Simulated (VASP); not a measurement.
Here is a VASP 6.6.1 calculation.

File POSCAR:

```
BN
1.0
    7.4650312844      0.0000000000      0.0000000000
   -3.7325156422      6.4649067324      0.0000000000
    0.0000000000      0.0000000000      6.4954828762
B N
17 17
Direct
    0.1152532431      0.2214421614      0.2507878424
    0.2318966492      0.1027831732      0.7509812465
    0.1149827889      0.5543062846      0.2507973983
    0.2321478233      0.4436471764      0.7504494482
    0.1148322547      0.8877400741      0.2505726830
    0.2129572130      0.7665226263      0.7502999707
    0.4487218058      0.2218104230      0.2508149798
    0.5313557066      0.1055568519      0.7507555811
    0.4487308973      0.5544118099      0.2508323288
    0.4485307752      0.8877959922      0.2508092455
    0.5597550963      0.7844314476      0.7503443813
    0.7817616364      0.2214008804      0.2510959633
    0.8901476257      0.1191149272      0.7510812508
    0.7811494006      0.5543782678      0.2507536369
    0.8722470664      0.4413681141      0.7509210682
    0.7816688183      0.8877860330      0.2508697257
    0.8803988357      0.7795453005      0.7513887324
    0.1236508644      0.2201356253      0.7508200830
    0.2258071972      0.1103844123      0.2504429790
    0.1044232005      0.5463493469      0.7501357842
    0.2258166374      0.4437363737      0.2507497785
    0.1072277426      0.8828942426      0.7507341131
    0.2258055908      0.7770780887      0.2506498664
    0.5591098663      0.1104676519      0.2510757684
    0.4518644717      0.5706843061      0.7493489992
    0.5590121069      0.4436850127      0.2508075103
    0.4363480593      0.8865513441      0.7501932443
    0.5592937885      0.7772778639      0.2508286849
    0.7611234418      0.2199870148      0.7511038109
    0.8926152389      0.1106679289      0.2511571881
    0.7728273424      0.5640202031      0.7524149420
    0.8923805912      0.4437977822      0.2509087770
    0.7814783681      0.9008194045      0.7511551052
    0.8924446910      0.7772220346      0.2505900486
```

Contents of INCAR.step1:

```
SYSTEM = BN
PREC     = Accurate       ! precision mode
ENCUT    = 520            ! plane-wave cutoff, eV
EDIFF    = 1E-5           ! SCF threshold, eV
ISMEAR   = -1             ! smearing method
SIGMA    = 0.01           ! smearing width, eV
LREAL    = Auto         
LASPH    = .True.         ! aspherical terms in the spheres
NELM     = 120            ! most SCF steps
ALGO     = Normal         ! electronic algorithm
ISIF     = 2              ! what is computed and relaxed
LWAVE    = .True.         ! write WAVECAR
LCHARG   = .False.        ! write CHGCAR
NBANDS   = 91             ! bands
GGA      = PE             ! functional
GGA_COMPAT= .False.
```

File INCAR.step2:

```
SYSTEM = BN
PREC     = Accurate       ! precision mode
ENCUT    = 520            ! plane-wave cutoff, eV
EDIFF    = 1E-6           ! SCF threshold, eV
ISMEAR   = -1             ! smearing method
SIGMA    = 0.01           ! smearing width, eV
LREAL    = Auto         
LASPH    = .True.         ! aspherical terms in the spheres
NELM     = 120            ! most SCF steps
ALGO     = Normal         ! electronic algorithm
ISIF     = 2              ! what is computed and relaxed
LWAVE    = .False.        ! write WAVECAR
LCHARG   = .False.        ! write CHGCAR
GGA      = PE             ! functional
LHFCALC  = .True.         ! exact exchange
HFSCREEN = 0.2079         ! screening, 1/A
PRECFOCK = Fast         
NBANDS   = 91             ! bands
ISTART   = 1            
GGA_COMPAT= .False.
```

KPOINTS

```
Automatic mesh
0
Gamma
  1 1 1
  0.25 0.25 0.25
```

Potentials or basis: VASP PAW PBE potentials, release 64 (B, N).

Command:

```bash
$ cat potpaw_PBE.64/B/POTCAR potpaw_PBE.64/N/POTCAR > POTCAR
$ cp INCAR.step1 INCAR
$ mpirun -np 1 vasp_std > vasp.out
$ cp INCAR.step2 INCAR
$ mpirun -np 1 vasp_std > vasp.out
```

What does it give for the pressure?

-1.1 GPa.

Estimate the band gap on the k mesh.

1.17 eV.

Predict the largest force.

0.655 eV/Å.

Stress tensor (GPa, compression positive):
```
-12.29   0.26   0.00
  0.26   6.59   0.00
  0.00   0.00   2.56
```

Caveat: the PAW data sets were made with another functional, which shifts forces and pressure a little.
